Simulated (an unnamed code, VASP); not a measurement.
## Ge5Br in VASP and in the unnamed code

The input INCAR:

```
SYSTEM = Ge5Br
  PREC = Accurate
  ENCUT = 520
  EDIFF = 1E-7
  ISMEAR = 0
  SIGMA = 0.1
  LREAL = .FALSE.
  LASPH = .TRUE.
  NELM = 100
  ALGO = Normal
  ISIF = 2
  LWAVE = .FALSE.
  LCHARG = .TRUE.
  GGA = PE
  LELF = .TRUE.
  LVHAR = .TRUE.
  NBANDS = 48
```

The input KPOINTS:

```
regular mesh
0
G
  3 3 4
  0 0 0
```

Contents of POSCAR:

```
Ge5Br
1.0
    5.8700226700      0.0000000000      0.0000000000
   -2.9350113400      5.0835887500      0.0000000000
    0.0000000000      0.0000000000      5.3176988000
Ge Br
5 1
Direct
    0.3333333300      0.6666666700      0.5000000000
    0.0000000000      0.6884842500      0.0000000000
    0.6884842500      0.0000000000      0.0000000000
    0.3115157500      0.3115157500      0.0000000000
    0.6666666700      0.3333333300      0.5000000000
    0.0000000000      0.0000000000      0.5000000000
```

Input for the unnamed code:

```yaml
crystal:
  lattice:
    - [5.87002267, 0.0, 0.0]
    - [-2.93501134, 5.08358875, 0.0]
    - [0.0, 0.0, 5.3176988]
  atoms:
    - { symbol: Ge, position: [0.33333333, 0.66666667, 0.5] }
    - { symbol: Ge, position: [0.0, 0.68848425, 0.0] }
    - { symbol: Ge, position: [0.68848425, 0.0, 0.0] }
    - { symbol: Ge, position: [0.31151575, 0.31151575, 0.0] }
    - { symbol: Ge, position: [0.66666667, 0.33333333, 0.5] }
    - { symbol: Br, position: [0.0, 0.0, 0.5] }
basis:
  ecutwfc: 420
kpoints:
  mp_grid: { grid: [3, 3, 4] }
hamiltonian:
  xc: pbe
scf:
  occupations: { method: gaussian, width: 0.1 }
  lower_state_search: "off"
output:
  forces: true
  stress: true
  eigenvalues: true
```

Change from the starting cell: species swapped into the La5Mg type (P-62m, No. 189).

Alike in both runs: task single point; functional PBE; k mesh 3 × 3 × 4; occupations gaussian, width 0.1 eV; no spin polarisation.

|  | VASP | unnamed code |
| --- | --- | --- |
| version | VASP 6.6.1 | unnamed code |
| potentials or method | VASP PAW PBE potentials, release 64 (Ge_d, Br) | scalar-relativistic, plane waves, PAW |
| plane-wave cutoff (eV) | 520 | 420 |
| valence electrons in the cell | 77 | 77 |

```csv
,VASP,unnamed code,unnamed code less VASP
gap on the k mesh at the Fermi level (eV),none,none,-
pressure (GPa),-7.2,-7.2,+0.02
"traceless stress, the component that is largest in VASP (GPa)",-0.77,-0.77,+0.003
rms of the force components (eV/Å),0.201,0.201,-0.0002
```

Atom by atom the forces differ by 0.000 eV/Å (rms over components). A gap of «none» marks a metal or a gap that the smearing closes.

The k mesh is coarse, so the values compare programs but aren't converged.

How long it took:

|  | VASP | unnamed code |
| --- | --- | --- |
| wall time | not given | 7.5 s |
| run on | 1 core | 1 thread |
| processor | virtual AMD Turin | Intel Xeon Platinum 8259CL (Skylake/Cascade Lake) |
| launch command | `mpirun -np 1 vasp_std > vasp.out` | `dft run input.yaml --threads 1 --pin off --max-ram 2560MiB --backend cpu --events-out ev --progress --plain --runs-dir out` |

Each run was timed once on a shared host, so it is rough. A run may also have computed things that aren't shown. The unnamed code was a development build. These times show the scale of the cost.
